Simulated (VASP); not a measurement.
# Se (R-3m) in VASP: notebook

The runs below take Se through single point, relaxation of cell and atoms, with PBEsol+D3(BJ).

All numbers are computed with VASP 6.6.1; they aren't measurements. Logs are shortened: lines on timing, memory, paths and dates and some standing lists are left out, and cuts for length are marked.

## (1) The cell of the first run

The structure is trigonal, space group R-3m (No. 166). The conventional cell has a = 3.844 Å, b = 3.844 Å, c = 2.723 Å, α = 90.00°, β = 90.00°, γ = 120.00°. Se (site symmetry -3m) has 14 Se at 2.40 to 2.87 Å within 3.2 Å.

## (2) Single point, PBEsol+D3(BJ)

The input, INCAR:

```
SYSTEM = Se
ALGO     = Normal         ! electronic algorithm
EDIFF    = 1E-6           ! SCF threshold, eV
ENCUT    = 500            ! plane-wave cutoff, eV
GGA      = PS             ! functional
GGA_COMPAT= .FALSE.      
ISIF     = 2              ! what is computed and relaxed
ISMEAR   = 0              ! smearing method
IVDW     = 12             ! dispersion correction
LASPH    = .TRUE.         ! aspherical terms in the spheres
LCHARG   = .TRUE.         ! write CHGCAR
LELF     = .TRUE.         ! ELF
LREAL    = .FALSE.        ! projectors in reciprocal space
LVHAR    = .TRUE.       
LWAVE    = .FALSE.        ! write WAVECAR
NBANDS   = 9              ! bands
NELM     = 120            ! most SCF steps
PREC     = Accurate       ! precision mode
SIGMA    = 0.1            ! smearing width, eV
```

The input, KPOINTS:

```
k-points
0
G
  9 9 9
  0 0 0
```

The input, POSCAR:

```
Se
1.0
    1.9218794359      1.1095976097      0.9076672732
   -1.9218794359      1.1095976097      0.9076672732
    0.0000000000     -2.2191952193      0.9076672732
Se
1
Direct
    0.0000000000      0.0000000000      0.0000000000
```

Potentials or basis: VASP PAW PBE potentials, release 64 (Se).

Command:

```sh
> cat potpaw_PBE.64/Se/POTCAR > POTCAR
> mpirun -np 1 vasp_std > vasp.out
```

OUTCAR:

```text
SYSTEM = Se
   EDIFF = 1E-6
   ENCUT = 500
   GGA = PS
   ISIF = 2
   ISMEAR = 0
   IVDW = 12
   LASPH = .TRUE.
   LREAL = .FALSE.
   NELM = 120
   PREC = Accurate
 IVDW          = 12

 ion  position               nearest neighbor table
   1  0.000  0.000  0.000-

  LATTYP: Found a trigonal (rhomboedric) cell.
 ALAT       =     2.3976420292
 COS(alpha) =    -0.2850309551

  Lattice vectors:

 A1 = (   1.9218794359,   1.1095976097,   0.9076672732)
 A2 = (  -1.9218794359,   1.1095976097,   0.9076672732)
 A3 = (   0.0000000000,  -2.2191952193,   0.9076672732)

Analysis of symmetry for initial positions (statically):
=====================================================================
 Subroutine PRICEL returns:
 Original cell was already a primitive cell.

 Routine SETGRP: Setting up the symmetry group for a
 trigonal (rhombohedral) supercell.

 Subroutine GETGRP returns: Found 12 space group operations
 (whereof 12 operations were pure point group operations)
 out of a pool of 12 trial point group operations.

The static configuration has the point symmetry D_3d.

Analysis of symmetry for dynamics (positions and initial velocities):
=====================================================================
 Subroutine PRICEL returns:
 Original cell was already a primitive cell.

 Routine SETGRP: Setting up the symmetry group for a
 trigonal (rhombohedral) supercell.

 Subroutine GETGRP returns: Found 12 space group operations
 (whereof 12 operations were pure point group operations)
 out of a pool of 12 trial point group operations.

The dynamic configuration has the point symmetry D_3d.

 Subroutine INISYM returns: Found 12 space group operations
 (whereof 12 operations are pure point group operations),
 and found     1 'primitive' translations

----------------------------------------------------------------------------------------

                                     Primitive cell

  volume of cell :      11.6137

  direct lattice vectors                    reciprocal lattice vectors
     1.921879436  1.109597610  0.907667273     0.260162001  0.150204601  0.367241767
    -1.921879436  1.109597610  0.907667273    -0.260162001  0.150204601  0.367241767
     0.000000000 -2.219195219  0.907667273     0.000000000 -0.300409203  0.367241767

  length of vectors
     2.397642029  2.397642029  2.397642029     0.474459908  0.474459908  0.474459908

  position of ions in fractional coordinates (direct lattice)
     0.000000000  0.000000000  0.000000000

  ion indices of the primitive-cell ions
   primitive index   ion index
[... 72 lines left out ...]
   NELM   =    120;   NELMIN=  2; NELMDL= -5     # of ELM steps
   EDIFF  = 0.1E-05   stopping-criterion for ELM
   LREAL  =      F    real-space projection
[... 7 lines left out ...]
   TEBEG  =    0.0;   TEEND  =   0.0 temperature during run
   PSTRESS=    0.0 pullay stress
   NELECT =       6.0000    total number of electrons
   NUPDOWN=      -1.0000    fix difference up-down
   EMIN   =  10.00;   EMAX   =-10.00  energy-range for DOS
   EFERMI =   0.00;   METHOD = LEGACY
   ISMEAR =     0;   SIGMA  =   0.10  broadening in eV -4-tet -1-fermi 0-gaus
   EFERMI_NEDOS =   21; number of points for ismear=-14 and -15
   IALGO  =     38    algorithm
   IMIX   =      4    mixing-type and parameters
     AMIX     =   0.40;   BMIX     =  1.00
     AMIX_MAG =   1.60;   BMIX_MAG =  1.00
  volume/ion in A,a.u.               =      11.61        78.37
  Fermi-wavevector in a.u.,A,eV,Ry     =   1.313617  2.482376 23.478068  1.725589
  Thomas-Fermi vector in A             =   2.443927
   LORBIT       =      0    0 simple, 1 ext, 2 COOP (PROOUT), +10 PAW based schemes
   GGA     = PS    functional components
   LHFCALC =     F    Hartree Fock is set to
   AEXX    =    0.0000 exact exchange contribution
   IVDW    =    12    specifies the selected vdW correction
   LEPSILON=     F    determine dielectric tensor
   LRPA    =     F    only Hartree local field effects (RPA)
 non-spin polarized calculation
 Gauss-broadening in eV      SIGMA  =   0.10
  energy-cutoff  :      500.00
  volume of cell :       11.61
 maximum number of plane-waves:       302
 NGX is ok and might be reduce to    18

 number of electron       5.9999999 magnetization

 Free energy of the ion-electron system (eV)
  ---------------------------------------------------
  ext. energy  EPLUGINS =         0.00000000
  ---------------------------------------------------
  free energy    TOTEN  =        -1.31074137 eV

  energy without entropy =       -1.30834924  energy(sigma->0) =       -1.30954531

 E-fermi :  14.1740     XC(G=0): -13.3723

 val. band max:       14.1352909906   @ k =   0.1111   0.1111   0.1111
 cond. band min:      14.2213188517   @ k =  -0.2222   0.2222   0.0000
 fundamental gap:      0.0860278611
 Fermi energy:        14.1739984897

 k-point     1 :       0.0000    0.0000    0.0000
  band No.  band energies     occupation
      1      -9.0404      2.00000
      2      19.1552      0.00000
      3      21.6202      0.00000
      4      21.6202      0.00000
      5      26.0779      0.00000
      6      26.0779      0.00000
      7      28.9750      0.00000
      8      33.0484      0.00000
      9      33.0485      0.00000
[... 265 lines left out ...]
 k-point    24 :       0.4444    0.4444   -0.0000
  band No.  band energies     occupation
      1       0.3416      2.00000
      2       2.2211      2.00000
      3       9.8279      2.00000
      4      18.4403      0.00000
      5      21.6057      0.00000
      6      25.2530      0.00000
      7      33.3996      0.00000
      8      33.6443      0.00000
      9      38.6376      0.00000

 [... further k-points ...]

------------------------ aborting loop because EDIFF is reached ----------------------------------------

 Edisp (eV)   -0.65814

 E8    (eV) :    -0.4165

  FORCE on cell =-STRESS in cart. coord.  units (eV):
  Direction    XX          YY          ZZ          XY          YZ          ZX
  --------------------------------------------------------------------------------------
  -------------------------------------------------------------------------------------
  Total       9.24861     9.24861     9.20146     0.00000     0.00000     0.00000
  in kB    1275.90248  1275.90248  1269.39803     0.00000     0.00000     0.00000
  external pressure =     1273.73 kB  Pullay stress =        0.00 kB

 VOLUME and BASIS-vectors are now :
 -----------------------------------------------------------------------------
  energy-cutoff  :      500.00
  volume of cell :       11.61
      direct lattice vectors                 reciprocal lattice vectors
     1.921879436  1.109597610  0.907667273     0.260162001  0.150204601  0.367241767
    -1.921879436  1.109597610  0.907667273    -0.260162001  0.150204601  0.367241767
     0.000000000 -2.219195219  0.907667273     0.000000000 -0.300409203  0.367241767

 POSITION                                       TOTAL-FORCE (eV/Angst)
 -----------------------------------------------------------------------------------
      0.00000      0.00000      0.00000         0.000000      0.000000     -0.000000
 -----------------------------------------------------------------------------------
    total drift:                                0.000000      0.000000      0.000000

  FREE ENERGIE OF THE ION-ELECTRON SYSTEM (eV)
  ---------------------------------------------------
  free  energy   TOTEN  =        -1.9688763991 eV

  energy  without entropy=       -1.9664842764  energy(sigma->0) =       -1.96768034
```

OSZICAR:

```text
N       E                     dE             d eps       ncg     rms          rms(c)
DAV:   1     0.931999383543E+01    0.93200E+01   -0.32400E+03  1579   0.585E+02
DAV:   2    -0.118436002024E+01   -0.10504E+02   -0.10025E+02  2207   0.802E+01
DAV:   3    -0.133830994637E+01   -0.15395E+00   -0.15323E+00  1815   0.813E+00
DAV:   4    -0.133854140039E+01   -0.23145E-03   -0.23144E-03  2047   0.250E-01
DAV:   5    -0.133854145923E+01   -0.58838E-07   -0.58127E-07  1759   0.393E-03    0.998E+00
DAV:   6    -0.132041537648E+01    0.18126E-01   -0.21623E-03  1892   0.313E-01    0.603E+00
DAV:   7    -0.131079126560E+01    0.96241E-02   -0.38912E-03  1922   0.450E-01    0.607E-02
DAV:   8    -0.131074362866E+01    0.47637E-04   -0.70649E-05  1696   0.530E-02    0.161E-02
DAV:   9    -0.131074160400E+01    0.20247E-05   -0.48973E-06  2056   0.132E-02    0.441E-03
DAV:  10    -0.131074136659E+01    0.23740E-06   -0.50431E-08   903   0.187E-03
   1 F= -.19688764E+01 E0= -.19676803E+01  d E =-.239212E-02
```

stdout:

```text
POSCAR found type information on POSCAR Se
 POSCAR found :  1 types and       1 ions
 scaLAPACK will be used
 -----------------------------------------------------------------------------
|                                                                             |
|                                                                             |
|     You enforced a specific xc type in the INCAR file but a different       |
|     I HOPE YOU KNOW WHAT YOU ARE DOING!                                     |
|                                                                             |
 -----------------------------------------------------------------------------

 LDA part: xc-table for (Slater+PW92), standard interpolation
 POSCAR, INCAR and KPOINTS ok, starting setup
 FFT: planning ... GRIDC
 FFT: planning ... GRID_SOFT
 FFT: planning ... GRID
 WAVECAR not read
 entering main loop
```

Wall time 7.6 s (1 thread of Intel Xeon (Emerald Rapids), shared host); peak memory 0.13 GiB.

Results:

* Free energy: -1.9689 eV
* Pressure: 127.4 GPa
* Band gap on the k mesh: zero (bands 3 and 4 overlap by 13.92 eV)
* Dispersion energy per atom: -0.658 eV

Caveat: the cell stands under pressure; the PAW data sets were made with another functional, which shifts forces and pressure a little.

## (3) Relaxation of cell and atoms, PBEsol+D3(BJ), target pressure 125 GPa, at which the enthalpy is minimised

The input, INCAR:

```
SYSTEM = Se
  PREC = Accurate
  ENCUT = 500
  EDIFF = 1E-7
  ISMEAR = 0
  SIGMA = 0.1
  LREAL = .False.
  LASPH = .True.
  NELM = 120
  ALGO = Normal
  ISIF = 3
  LWAVE = .False.
  LCHARG = .False.
  GGA = PS
  IVDW = 12
  IBRION = 2
  NSW = 100
  EDIFFG = -0.002
  PSTRESS = 1250.0
  GGA_COMPAT = .False.
  NELMIN = 4
```

The input, KPOINTS:

```
regular mesh
0
Gamma
  21 21 21
  0 0 0
```

POSCAR is that of step 2.

Potentials or basis: VASP PAW PBE potentials, release 64 (Se).

Command:

```sh
> cat potpaw_PBE.64/Se/POTCAR > POTCAR
> mpirun -np 1 vasp_std > vasp.out
```

Run time: 16 min. Hardware: 1 thread of Intel Xeon 8481C, shared host; peak memory 0.2 GiB.

Results (log left out):

- Free energy: -2.0214 eV
- Relaxed volume: 11.62 Å³/atom
- Relaxed cell: a = 2.471 Å, b = 2.471 Å, c = 2.471 Å, α = 109.46°, β = 109.46°, γ = 109.46°
- Space group after relaxing (to 0.1 Å): Im-3m (No. 229)
- Energy change on relaxing (the run minimises the enthalpy): -21.0 meV/atom
- Ionic steps: 18
- Pressure after relaxing: 125.0 GPa
- Band gap on the k mesh: zero (bands 3 and 4 overlap by 14.58 eV)
- Dispersion energy per atom: -0.658 eV

The path:
```csv
step,energy change (eV),largest force (eV/Å),pressure (GPa),volume (Å³)
1,0.0000,0.0000,129.15,11.61
2,-0.3757,0.0000,106.11,12.12
3,-0.0863,0.0000,123.90,11.72
4,-0.0638,0.0000,124.70,11.69
5,-0.0550,0.0000,125.05,11.68
6,-0.0368,0.0000,125.85,11.66
7,0.0014,0.0000,127.49,11.61
8,-0.0420,0.0000,124.79,11.66
9,-0.0562,0.0000,123.91,11.68
10,-0.0519,0.0000,124.18,11.67
11,-0.0518,0.0000,124.11,11.67
12,-0.0508,0.0000,123.86,11.67
13,-0.0480,0.0000,123.37,11.66
14,-0.0258,0.0000,124.71,11.63
15,-0.0398,0.0000,123.89,11.65
16,-0.0377,0.0000,124.01,11.64
17,0.0678,0.0000,130.33,11.51
18,-0.0210,0.0000,125.01,11.62
```

Final structure:
```cif
data_structure
_symmetry_space_group_name_H-M 'P 1'
_symmetry_Int_Tables_number 1
_cell_length_a 2.4713
_cell_length_b 2.4713
_cell_length_c 2.4713
_cell_angle_alpha 109.462
_cell_angle_beta 109.462
_cell_angle_gamma 109.462
_cell_volume 11.62
loop_
_atom_site_label
_atom_site_type_symbol
_atom_site_fract_x
_atom_site_fract_y
_atom_site_fract_z
_atom_site_occupancy
Se1 Se 0.00000 0.00000 0.00000 1
```

Levels at points of the mesh, in eV from the Fermi level:
| k point | band 1 | band 2 | band 3 | band 4 | band 5 | band 6 | band 7 |
| --- | --- | --- | --- | --- | --- | --- | --- |
| (0.00, 0.00, 0.00) | -23.28 | 7.02 | 7.04 | 7.04 | 13.84 | 13.84 | 13.85 |

Caveat: the cell is relaxed towards a set pressure, so the run minimises the enthalpy, not the energy; the PAW data sets were made with another functional, which shifts forces and pressure a little.

The gap in the log of VASP goes by the Fermi energy; the results here count the filled bands.